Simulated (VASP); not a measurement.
Here is a VASP 6.6.1 calculation.

Contents of INCAR:

```
ALGO = Normal
EDIFF = 1E-7
EDIFFG = -0.002
ENCUT = 750
GGA_COMPAT = False
IBRION = 2
ISIF = 3
ISMEAR = 0
LASPH = True
LCHARG = False
LREAL = False
LWAVE = False
NELM = 120
NELMIN = 4
NSW = 100
PREC = Accurate
SIGMA = 0.02
```

The input KPOINTS:

```
k-points
0
Gamma
  6 6 6
```

The input POSCAR:

```
LiCl
1.0
    0.0000000000      2.5421223400      2.5421223400
    2.5421223400      0.0000000000      2.5421223400
    2.5421223400      2.5421223400      0.0000000000
Li Cl
1 1
Direct
    0.0000000000      0.0000000000      0.0000000000
    0.5000000000      0.5000000000      0.5000000000
```

Potentials or basis: VASP PAW LDA potentials, release 64 (Li_sv, Cl).

Launch:

```sh
$ cat potpaw_LDA.64/Li_sv/POTCAR potpaw_LDA.64/Cl/POTCAR > POTCAR
$ mpirun -np 1 vasp_std > vasp.out
```

Problem. Predict the space group after relaxing (to 0.1 Å).

Solution. Fm-3m (No. 225).

Problem. Predict the relaxed cell.

Solution. a = 3.509 Å, b = 3.509 Å, c = 3.509 Å, α = 60.00°, β = 60.00°, γ = 60.00°.

The path:
| step | energy change (eV) | largest force (eV/Å) | pressure (GPa) | volume (Å³) |
| --- | --- | --- | --- | --- |
| 1 | 0.0000 | 0.0000 | -2.57 | 32.86 |
| 2 | -0.0151 | 0.0000 | -1.32 | 31.62 |
| 3 | -0.0197 | 0.0000 | -0.09 | 30.62 |
| 4 | -0.0197 | 0.0000 | 0.01 | 30.55 |

Timing: the LDA cell relaxation behind this (2 atoms in its input) took 12 s of wall time on one MPI rank of Intel Xeon 8481C. The host was shared with other jobs.
